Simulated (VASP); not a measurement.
# PbS (Fm-3m) in VASP: single point with LDA

Aim: the single point of PbS with LDA.

Program: VASP 6.6.1. These are calculated values, not measurements. Logs are shortened: lines on timing, memory, paths and dates and some standing lists are left out, and cuts for length are marked.

**1. The cell of the first run**

It takes space group Fm-3m (No. 225, cubic). Conventional cell: a = 5.846 Å, b = 5.846 Å, c = 5.846 Å, α = 90.00°, β = 90.00°, γ = 90.00°. Pb (site symmetry m-3m) has 6 S at 2.92 Å within 3.8 Å. S (site symmetry m-3m) has 6 Pb at 2.92 Å within 3.8 Å.

**2. Single point, LDA**

Input file INCAR:

```
PREC = Accurate ; ENCUT = 500
EDIFF = 1E-6 ; ISMEAR = 0
SIGMA = 0.01 ; LREAL = F
LASPH = T ; NELM = 120
ALGO = Normal ; ISIF = 2
LWAVE = F ; LCHARG = T
LELF = T ; LVHAR = T
NBANDS = 17 ; GGA_COMPAT = F
```

Input file KPOINTS:

```
regular mesh
0
Gamma
  10 10 10
```

Input file POSCAR:

```
PbS
1.0
    0.0000000000      2.9230646795      2.9230646795
    2.9230646795      0.0000000000      2.9230646795
    2.9230646795      2.9230646795      0.0000000000
Pb S
1 1
Direct
    0.0000000000      0.0000000000      0.0000000000
    0.5000000000      0.5000000000      0.5000000000
```

Potentials or basis: VASP PAW LDA potentials, release 64 (Pb_d, S).

On the command line:

```
$ cat potpaw_LDA.64/Pb_d/POTCAR potpaw_LDA.64/S/POTCAR > POTCAR
$ mpirun -np 1 vasp_std > vasp.out
```

OUTCAR:

```text
PREC = Accurate
   ENCUT = 500
   EDIFF = 1E-6
   ISMEAR = 0
   LREAL = F
   LASPH = T
   NELM = 120
   ISIF = 2

 ion  position               nearest neighbor table
   1  0.000  0.000  0.000-   2 2.92   2 2.92   2 2.92   2 2.92   2 2.92   2 2.92
   2  0.500  0.500  0.500-   1 2.92   1 2.92   1 2.92   1 2.92   1 2.92   1 2.92

  LATTYP: Found a face centered cubic cell.
 ALAT       =     5.8461293590

  Lattice vectors:

 A1 = (   0.0000000000,   2.9230646795,   2.9230646795)
 A2 = (   2.9230646795,   0.0000000000,   2.9230646795)
 A3 = (   2.9230646795,   2.9230646795,   0.0000000000)

Analysis of symmetry for initial positions (statically):
=====================================================================
 Subroutine PRICEL returns:
 Original cell was already a primitive cell.

 Routine SETGRP: Setting up the symmetry group for a
 face centered cubic supercell.

 Subroutine GETGRP returns: Found 48 space group operations
 (whereof 48 operations were pure point group operations)
 out of a pool of 48 trial point group operations.

The static configuration has the point symmetry O_h .

Analysis of symmetry for dynamics (positions and initial velocities):
=====================================================================
 Subroutine PRICEL returns:
 Original cell was already a primitive cell.

 Routine SETGRP: Setting up the symmetry group for a
 face centered cubic supercell.

 Subroutine GETGRP returns: Found 48 space group operations
 (whereof 48 operations were pure point group operations)
 out of a pool of 48 trial point group operations.

The dynamic configuration has the point symmetry O_h .

 Subroutine INISYM returns: Found 48 space group operations
 (whereof 48 operations are pure point group operations),
 and found     1 'primitive' translations

----------------------------------------------------------------------------------------

                                     Primitive cell

  volume of cell :      49.9511

  direct lattice vectors                    reciprocal lattice vectors
     0.000000000  2.923064679  2.923064679    -0.171053348  0.171053348  0.171053348
     2.923064679  0.000000000  2.923064679     0.171053348 -0.171053348  0.171053348
     2.923064679  2.923064679  0.000000000     0.171053348  0.171053348 -0.171053348

  length of vectors
     4.133837713  4.133837713  4.133837713     0.296273090  0.296273090  0.296273090

  position of ions in fractional coordinates (direct lattice)
     0.000000000  0.000000000  0.000000000
     0.500000000  0.500000000  0.500000000

  ion indices of the primitive-cell ions
[... 75 lines left out ...]
   EDIFF  = 0.1E-05   stopping-criterion for ELM
   LREAL  =      F    real-space projection
   EDIFFG = 0.1E-04   stopping-criterion for IOM
   NSW    =      0    number of steps for IOM
   IBRION =     -1    ionic relax: 0-MD 1-quasi-New 2-CG
   NFREE  =      0    steps in history (QN), initial steepest desc. (CG)
   ISIF   =      2    stress and relaxation
   ISYM   =      2    0-nonsym 1-usesym 2-fastsym
   POTIM  = 0.5000    time-step for ionic-motion
   TEBEG  =    0.0;   TEEND  =   0.0 temperature during run
   PSTRESS=    0.0 pullay stress
   NELECT =      20.0000    total number of electrons
   NUPDOWN=      -1.0000    fix difference up-down
   EMIN   =  10.00;   EMAX   =-10.00  energy-range for DOS
   EFERMI =   0.00;   METHOD = LEGACY
   ISMEAR =     0;   SIGMA  =   0.01  broadening in eV -4-tet -1-fermi 0-gaus
   EFERMI_NEDOS =   21; number of points for ismear=-14 and -15
   IALGO  =     38    algorithm
   IMIX   =      4    mixing-type and parameters
     AMIX     =   0.40;   BMIX     =  1.00
     AMIX_MAG =   1.60;   BMIX_MAG =  1.00
  volume/ion in A,a.u.               =      24.98       168.54
  Fermi-wavevector in a.u.,A,eV,Ry     =   1.206618  2.280177 19.809084  1.455927
  Thomas-Fermi vector in A             =   2.342280
   LORBIT       =      0    0 simple, 1 ext, 2 COOP (PROOUT), +10 PAW based schemes
   GGA     = CA    functional components
   LHFCALC =     F    Hartree Fock is set to
   AEXX    =    0.0000 exact exchange contribution
   IVDW    =     0    specifies the selected vdW correction
   LEPSILON=     F    determine dielectric tensor
   LRPA    =     F    only Hartree local field effects (RPA)
 non-spin polarized calculation
 Gauss-broadening in eV      SIGMA  =   0.01
  energy-cutoff  :      500.00
  volume of cell :       49.95
 maximum number of plane-waves:      1295
   NGX = 15   NGY = 15   NGZ = 15

 number of electron      19.9999997 magnetization

 Free energy of the ion-electron system (eV)
  ---------------------------------------------------
  ext. energy  EPLUGINS =         0.00000000
  ---------------------------------------------------
  free energy    TOTEN  =        -9.99824843 eV

  energy without entropy =       -9.99824739  energy(sigma->0) =       -9.99824791

 E-fermi :   6.2628     XC(G=0): -10.2287

 val. band max:        6.2433739190   @ k =   0.5000   0.0000   0.0000
 cond. band min:       6.2821826038   @ k =   0.5000   0.0000   0.0000
 fundamental gap:      0.0388086848
 Fermi energy:         6.2627782588

 k-point     1 :       0.0000    0.0000    0.0000
  band No.  band energies     occupation
      1     -10.6713      2.00000
      2     -10.6713      2.00000
      3     -10.6713      2.00000
      4     -10.6637      2.00000
      5     -10.6637      2.00000
      6      -7.7887      2.00000
[... 457 lines left out ...]
      4     -10.6159      2.00000
      5     -10.6112      2.00000
      6      -6.3733      2.00000
[... 9 lines left out ...]
     16      17.2425      0.00000
     17      17.8162      0.00000

 [... further k-points ...]

------------------------ aborting loop because EDIFF is reached ----------------------------------------

  FORCE on cell =-STRESS in cart. coord.  units (eV):
  Direction    XX          YY          ZZ          XY          YZ          ZX
  --------------------------------------------------------------------------------------
  -------------------------------------------------------------------------------------
  Total        0.0178303      0.0178303      0.0178303     -0.0000000      0.0000000      0.0000000
  in kB        0.5719040      0.5719040      0.5719040     -0.0000000      0.0000000      0.0000000
  external PRESSURE =       0.5719040 kB  Pullay stress =       0.0000000 kB

 VOLUME and BASIS-vectors are now :
 -----------------------------------------------------------------------------
  energy-cutoff  :      500.00
  volume of cell :       49.95
      direct lattice vectors                 reciprocal lattice vectors
     0.000000000  2.923064679  2.923064679    -0.171053348  0.171053348  0.171053348
     2.923064679  0.000000000  2.923064679     0.171053348 -0.171053348  0.171053348
     2.923064679  2.923064679  0.000000000     0.171053348  0.171053348 -0.171053348

 POSITION                                       TOTAL-FORCE (eV/Angst)
 -----------------------------------------------------------------------------------
      0.00000      0.00000      0.00000         0.000000      0.000000     -0.000000
      2.92306      2.92306      2.92306        -0.000000     -0.000000      0.000000
 -----------------------------------------------------------------------------------
    total drift:                               -0.000000      0.000000      0.000000

  FREE ENERGIE OF THE ION-ELECTRON SYSTEM (eV)
  ---------------------------------------------------
  free  energy   TOTEN  =        -9.9982484331 eV

  energy  without entropy=       -9.9982473877  energy(sigma->0) =       -9.99824791
```

stdout:

```text
POSCAR found type information on POSCAR PbS
 POSCAR found :  2 types and       2 ions
 scaLAPACK will be used
 LDA part: xc-table for (Slater(with rela. corr.)+CA(PZ))
 , standard interpolation
 POSCAR, INCAR and KPOINTS ok, starting setup
 FFT: planning ... GRIDC
 FFT: planning ... GRID_SOFT
 FFT: planning ... GRID
 WAVECAR not read
 entering main loop
```

Wall time 87 s (1 thread of Intel Xeon 8481C, shared host); peak memory 0.17 GiB.

What came out:

```
Free energy            : -9.9982 eV
Pressure               : 0.1 GPa
Band gap on the k mesh : 0.04 eV
```

Caveat: spin-orbit coupling is left out, which moves the levels of the heavy elements.
